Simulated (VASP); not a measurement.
# Be3Ru (Cm) in VASP: notebook

The runs below take Be3Ru through single point, with LDA.

All numbers are computed with VASP 6.6.1; they aren't measurements. Logs are shortened: lines on timing, memory, paths and dates and some standing lists are left out, and cuts for length are marked.

### 1 The cell of the first run

Symmetry: Cm, No. 8, monoclinic system. The conventional cell has a = 8.138 Å, b = 3.165 Å, c = 3.165 Å, α = 90.00°, β = 112.89°, γ = 90.00°. Within 2.8 Å of Be (site symmetry m) lie 8 Be at 2.10 to 2.59 Å and 4 Ru at 2.33 to 2.59 Å. Within 2.8 Å of Be (site symmetry m) lie 8 Be at 2.10 to 2.45 Å and 4 Ru at 2.45 Å. Be (site symmetry m) has 4 Ru at 2.24 Å and 8 Be at 2.33 to 2.59 Å within 3.0 Å. Within 3.0 Å of Ru (site symmetry m) lie 12 Be at 2.24 to 2.59 Å.

### 2 Single point, LDA

INCAR

```
SYSTEM = Be3Ru
ALGO = Normal
EDIFF = 1E-7
ENCUT = 520
ISIF = 2
ISMEAR = -1
LASPH = .True.
LCHARG = .False.
LREAL = .False.
LWAVE = .False.
NBANDS = 18
NELM = 60
PREC = Accurate
SIGMA = 0.05
```

KPOINTS

```
k-points
0
Gamma
  11 11 11
  0 0 0
```

POSCAR

```
Be3Ru
1.0
   -1.5825543000      1.5825543000      3.7486461000
    1.5825543000     -1.5825543000      3.7486461000
    1.5825543000      1.5825543000     -3.7486461000
Be Ru
3 1
Direct
    0.7500000000      0.1868110150      0.4368110150
    0.2500000000      0.7500000000      0.5000000000
    0.5000000000      0.5000000000      0.0000000000
    0.0000000000      0.0000000000      0.0000000000
```

Potentials or basis: VASP PAW LDA potentials, release 64 (Be, Ru_pv).

Launch:

```
$ cat potpaw_LDA.64/Be/POTCAR potpaw_LDA.64/Ru_pv/POTCAR > POTCAR
$ mpirun -np 1 vasp_std > vasp.out
```

OUTCAR:

```text
SYSTEM = Be3Ru
   EDIFF = 1E-7
   ENCUT = 520
   ISIF = 2
   ISMEAR = -1
   LASPH = .True.
   LREAL = .False.
   NELM = 60
   PREC = Accurate

 ion  position               nearest neighbor table
   1  0.750  0.187  0.437-   2 2.10   2 2.10   4 2.33   3 2.33   2 2.38   2 2.38   4 2.46   4 2.46
                             4 2.59
   2  0.250  0.750  0.500-   1 2.10   1 2.10   1 2.38   1 2.38   4 2.45   4 2.45   4 2.45   4 2.45

   3  0.500  0.500  0.000-   4 2.24   4 2.24   4 2.24   4 2.24   1 2.33
   4  0.000  0.000  0.000-   3 2.24   3 2.24   3 2.24   3 2.24   1 2.33   2 2.45   2 2.45   2 2.45
                             2 2.45   1 2.46   1 2.46   1 2.59

  LATTYP: Found a body centered tetragonal cell.
 ALAT       =     3.1651086000
 C/A-ratio  =     2.3687314236

  Lattice vectors:

 A1 = (  -1.5825543000,   1.5825543000,   3.7486461000)
 A2 = (   1.5825543000,  -1.5825543000,   3.7486461000)
 A3 = (   1.5825543000,   1.5825543000,  -3.7486461000)

Analysis of symmetry for initial positions (statically):
=====================================================================
 Subroutine PRICEL returns:
 Original cell was already a primitive cell.

 Routine SETGRP: Setting up the symmetry group for a
 body centered tetragonal supercell.

 Subroutine GETGRP returns: Found  2 space group operations
 (whereof  2 operations were pure point group operations)
 out of a pool of 16 trial point group operations.

The static configuration has the point symmetry C_1h.

Analysis of symmetry for dynamics (positions and initial velocities):
=====================================================================
 Subroutine PRICEL returns:
 Original cell was already a primitive cell.

 Routine SETGRP: Setting up the symmetry group for a
 body centered tetragonal supercell.

 Subroutine GETGRP returns: Found  2 space group operations
 (whereof  2 operations were pure point group operations)
 out of a pool of 16 trial point group operations.

The dynamic configuration has the point symmetry C_1h.

 Subroutine INISYM returns: Found  2 space group operations
 (whereof  2 operations are pure point group operations),
 and found     1 'primitive' translations

----------------------------------------------------------------------------------------

                                     Primitive cell

  volume of cell :      37.5536

  direct lattice vectors                    reciprocal lattice vectors
    -1.582554300  1.582554300  3.748646100     0.000000000  0.315944925  0.133381489
     1.582554300 -1.582554300  3.748646100     0.315944925  0.000000000  0.133381489
     1.582554300  1.582554300 -3.748646100     0.315944925  0.315944925  0.000000000

  length of vectors
     4.365925309  4.365925309  4.365925309     0.342945794  0.342945794  0.446813598

  position of ions in fractional coordinates (direct lattice)
     0.750000000  0.186811015  0.436811015
     0.250000000  0.750000000  0.500000000
     0.500000000  0.500000000  0.000000000
     0.000000000  0.000000000  0.000000000

  ion indices of the primitive-cell ions
   primitive index   ion index
                 1           1
                 2           2
                 3           3
                 4           4

----------------------------------------------------------------------------------------

 KPOINTS: k-points

Automatic generation of k-mesh.
 Grid dimensions read from file:
 generate k-points for:   11   11   11

 Generating k-lattice:

  Cartesian coordinates                     Fractional coordinates (reciprocal lattice)
     0.000000000  0.028722266  0.012125590     0.090909091  0.000000000 -0.000000000
     0.028722266  0.000000000  0.012125590     0.000000000  0.090909091 -0.000000000
     0.028722266  0.028722266  0.000000000     0.000000000  0.000000000  0.090909091

  Length of vectors
     0.031176890  0.031176890  0.040619418

  Shift w.r.t. Gamma in fractional coordinates (k-lattice)
     0.000000000  0.000000000  0.000000000

 Subroutine IBZKPT returns following result:
 ===========================================

 Found    366 irreducible k-points:

 Following reciprocal coordinates:
            Coordinates               Weight
  0.000000  0.000000  0.000000      1.000000
  0.090909  0.000000 -0.000000      4.000000
  0.000000  0.090909 -0.000000      2.000000
  0.090909  0.000000 -0.090909      2.000000
  0.181818  0.000000 -0.000000      4.000000
  0.000000  0.181818 -0.000000      2.000000
[... 16 lines left out ...]
  0.272727  0.090909 -0.000000      4.000000
  0.000000  0.363636 -0.090909      4.000000
 [... further k-points ...]
   k-points           NKPTS =    366   k-points in BZ     NKDIM =    366   number of bands    NBANDS=     18
   number of dos      NEDOS =    301   number of ions     NIONS =      4
   total plane-waves  NPLWV =  32768
   dimension x,y,z NGX =    32 NGY =   32 NGZ =   32
   dimension x,y,z NGXF=    64 NGYF=   64 NGZF=   64
   ions per type =               3   1
   NGX,Y,Z   is equivalent  to a cutoff of  12.18, 12.18, 12.18 a.u.
   NGXF,Y,Z  is equivalent  to a cutoff of  24.37, 24.37, 24.37 a.u.
 SYSTEM =  Be3Ru
   PREC   = accura    normal or accurate (medium, high low for compatibility)
   ISTART =      0    job   : 0-new  1-cont  2-samecut
   ICHARG =      2    charge: 1-file 2-atom 10-const
   ISPIN  =      1    spin polarized calculation?
   LNONCOLLINEAR =      F non collinear calculations
   LSORBIT =      F    spin-orbit coupling
   LASPH  =      T    aspherical Exc in radial PAW
   ENCUT  =  520.0 eV  38.22 Ry    6.18 a.u.   8.12  8.12  8.12*2*pi/ulx,y,z
   NELM   =     60;   NELMIN=  2; NELMDL= -5     # of ELM steps
   EDIFF  = 0.1E-06   stopping-criterion for ELM
   LREAL  =      F    real-space projection
   EDIFFG = 0.1E-05   stopping-criterion for IOM
   NSW    =      0    number of steps for IOM
   IBRION =     -1    ionic relax: 0-MD 1-quasi-New 2-CG
   NFREE  =      0    steps in history (QN), initial steepest desc. (CG)
   ISIF   =      2    stress and relaxation
   ISYM   =      2    0-nonsym 1-usesym 2-fastsym
   POTIM  = 0.5000    time-step for ionic-motion
   TEBEG  =    0.0;   TEEND  =   0.0 temperature during run
   PSTRESS=    0.0 pullay stress
   NELECT =      20.0000    total number of electrons
   NUPDOWN=      -1.0000    fix difference up-down
   EMIN   =  10.00;   EMAX   =-10.00  energy-range for DOS
   EFERMI =   0.00;   METHOD = LEGACY
   ISMEAR =    -1;   SIGMA  =   0.05  broadening in eV -4-tet -1-fermi 0-gaus
   EFERMI_NEDOS =   21; number of points for ismear=-14 and -15
   IALGO  =     38    algorithm
   IMIX   =      4    mixing-type and parameters
     AMIX     =   0.40;   BMIX     =  1.00
     AMIX_MAG =   1.60;   BMIX_MAG =  1.00
  volume/ion in A,a.u.               =       9.39        63.36
  Fermi-wavevector in a.u.,A,eV,Ry     =   1.326990  2.507647 23.958527  1.760902
  Thomas-Fermi vector in A             =   2.456336
   LORBIT       =      0    0 simple, 1 ext, 2 COOP (PROOUT), +10 PAW based schemes
   GGA     = CA    functional components
   LHFCALC =     F    Hartree Fock is set to
   AEXX    =    0.0000 exact exchange contribution
   IVDW    =     0    specifies the selected vdW correction
   LEPSILON=     F    determine dielectric tensor
   LRPA    =     F    only Hartree local field effects (RPA)
 non-spin polarized calculation
  energy-cutoff  :      520.00
  volume of cell :       37.55
 maximum number of plane-waves:      1028
   NGX = 17   NGY = 17   NGZ = 17

 number of electron      20.0000000 magnetization

 Free energy of the ion-electron system (eV)
  ---------------------------------------------------
  ext. energy  EPLUGINS =         0.00000000
  ---------------------------------------------------
  free energy    TOTEN  =       -24.37678199 eV

  energy without entropy =      -24.37260065  energy(sigma->0) =      -24.37469132

 E-fermi :   8.2617     XC(G=0): -11.9192

 val. band max:        8.2606918109   @ k =  -0.2727   0.1818   0.0000
 cond. band min:       8.2629589497   @ k =  -0.2727   0.3636   0.2727
 fundamental gap:      0.0022671388
 Fermi energy:         8.2616503209

 k-point     1 :       0.0000    0.0000    0.0000
  band No.  band energies     occupation
      1     -34.2251      2.00000
      2     -34.2226      2.00000
      3     -33.9366      2.00000
      4      -1.2421      2.00000
      5       4.0804      2.00000
      6       4.3994      2.00000
[... 10 lines left out ...]
     17      17.1637      0.00000
     18      19.0476      0.00000

 k-point     2 :       0.0909    0.0000   -0.0000
  band No.  band energies     occupation
      1     -34.2319      2.00000
      2     -34.2241      2.00000
      3     -33.9358      2.00000
      4      -1.1093      2.00000
      5       4.1030      2.00000
      6       4.3671      2.00000
[... 10 lines left out ...]
     17      17.4404      0.00000
     18      18.9031      0.00000

 k-point     3 :       0.0000    0.0909   -0.0000
  band No.  band energies     occupation
      1     -34.2342      2.00000
      2     -34.2217      2.00000
      3     -33.9360      2.00000
      4      -1.1105      2.00000
      5       4.0965      2.00000
      6       4.3376      2.00000
[... 10 lines left out ...]
     17      17.3645      0.00000
     18      18.9882      0.00000

 k-point     4 :       0.0909    0.0000   -0.0909
  band No.  band energies     occupation
      1     -34.2342      2.00000
      2     -34.2217      2.00000
      3     -33.9359      2.00000
      4      -1.1076      2.00000
      5       4.0966      2.00000
      6       4.4130      2.00000
[... 375 lines left out ...]
      4      -0.5048      2.00000
      5       3.7777      2.00000
      6       4.2366      2.00000
[... 10 lines left out ...]
     17      18.4853      0.00000
     18      18.8778      0.00000

 k-point    23 :       0.2727    0.0909   -0.0000
  band No.  band energies     occupation
      1     -34.2884      2.00000
      2     -34.2275      2.00000
      3     -33.9308      2.00000
      4       0.1135      2.00000
      5       3.3048      2.00000
      6       4.0665      2.00000
[... 10 lines left out ...]
     17      18.2277      0.00000
     18      18.8806      0.00000

 k-point    24 :       0.0000    0.3636   -0.0909
  band No.  band energies     occupation
      1     -34.2899      2.00000
      2     -34.2253      2.00000
      3     -33.9317      2.00000
      4       0.0970      2.00000
      5       3.3157      2.00000
      6       4.0992      2.00000
[... 10 lines left out ...]
     17      18.3755      0.00000
     18      18.8293      0.00000

 [... further k-points ...]

------------------------ aborting loop because EDIFF is reached ----------------------------------------

  FORCE on cell =-STRESS in cart. coord.  units (eV):
  Direction    XX          YY          ZZ          XY          YZ          ZX
  --------------------------------------------------------------------------------------
  -------------------------------------------------------------------------------------
  Total       -1.2881267     -1.1687381     -1.4573131      0.0000000      0.0000000     -0.0788351
  in kB      -54.9562991    -49.8627362    -62.1744262      0.0000000      0.0000000     -3.3634021
  external PRESSURE =     -55.6644872 kB  Pullay stress =       0.0000000 kB

 VOLUME and BASIS-vectors are now :
 -----------------------------------------------------------------------------
  energy-cutoff  :      520.00
  volume of cell :       37.55
      direct lattice vectors                 reciprocal lattice vectors
    -1.582554300  1.582554300  3.748646100     0.000000000  0.315944925  0.133381489
     1.582554300 -1.582554300  3.748646100     0.315944925  0.000000000  0.133381489
     1.582554300  1.582554300 -3.748646100     0.315944925  0.315944925  0.000000000

 POSITION                                       TOTAL-FORCE (eV/Angst)
 -----------------------------------------------------------------------------------
     -0.20000      1.58255      1.87432         1.470657     -0.000000     -0.102034
      1.58255      0.00000      1.87432        -0.784132     -0.000000      0.029668
      0.00000      0.00000      3.74865        -0.068832     -0.000000     -0.073673
      0.00000      0.00000      0.00000        -0.617693      0.000000      0.146039
 -----------------------------------------------------------------------------------
    total drift:                               -0.000006      0.000000      0.000007

  FREE ENERGIE OF THE ION-ELECTRON SYSTEM (eV)
  ---------------------------------------------------
  free  energy   TOTEN  =       -24.3767819860 eV

  energy  without entropy=      -24.3726006534  energy(sigma->0) =      -24.37469132
```

Wall time 5.1 min (1 thread of Oxide Virtual Turin-like, shared host); peak memory 0.31 GiB.

What came out:

* Free energy: -24.3768 eV
* Pressure: -5.6 GPa
* Largest force: 1.474 eV/Å
* Band gap on the k mesh: zero (bands 10 and 11 overlap by 0.24 eV)

Forces on the atoms (eV/Å):
```
Be   1.471  0.000 -0.102
Be  -0.784  0.000  0.030
Be  -0.069  0.000 -0.074
Ru  -0.618  0.000  0.146
```

Caveat: the cell stands under tension; forces of over 1 eV/Å act on the atoms, so gaps and moduli don't describe the material at rest.

### 3 Single point, LDA

INCAR

```
ALGO = Normal
EDIFF = 1E-6
ENCUT = 520
ISIF = 2
ISMEAR = -1
LASPH = True
LCHARG = False
LREAL = False
LWAVE = False
NBANDS = 18
NELM = 100
PREC = Accurate
SIGMA = 0.05
```

KPOINTS

```
k-points
0
Gamma
  11 11 11
```

POSCAR: that of step 2 with these lines changed.

```diff
@@ -8,3 +8,3 @@
 Direct
-    0.7500000000      0.1868110150      0.4368110150
+    0.7500000000      0.3131889850      0.5631889850
     0.2500000000      0.7500000000      0.5000000000
```

Potentials or basis: VASP PAW LDA potentials, release 64 (Be, Ru_pv).

Launch:

```
$ cat potpaw_LDA.64/Be/POTCAR potpaw_LDA.64/Ru_pv/POTCAR > POTCAR
$ mpirun -np 1 vasp_std > vasp.out
```

Wall time 8.2 min (1 thread of Oxide Virtual Turin-like, shared host); peak memory 0.3 GiB.

The run converged. Its results:

* Free energy: -24.3768 eV
* Pressure: -5.6 GPa
* Largest force: 1.474 eV/Å
* Band gap on the k mesh: zero (bands 10 and 11 overlap by 0.24 eV)

Forces on the atoms (eV/Å):
```
Be  -1.471  0.000 -0.102
Be   0.784  0.000  0.030
Be   0.069  0.000 -0.074
Ru   0.618  0.000  0.146
```

Stress tensor (GPa, compression positive):
```
-5.49  0.00  0.34
 0.00 -4.98  0.00
 0.34  0.00 -6.20
```

Levels at points of the mesh, in eV from the Fermi level:
| k point | band 6 | band 7 | band 8 | band 9 | band 10 | band 11 | band 12 | band 13 | band 14 | band 15 |
| --- | --- | --- | --- | --- | --- | --- | --- | --- | --- | --- |
| (0.00, 0.00, 0.00) | -3.86 | -2.55 | -2.45 | -2.18 | -1.18 | 4.30 | 4.32 | 5.27 | 5.31 | 6.95 |

Caveat: the cell stands under tension; forces of over 1 eV/Å act on the atoms, so gaps and moduli don't describe the material at rest.
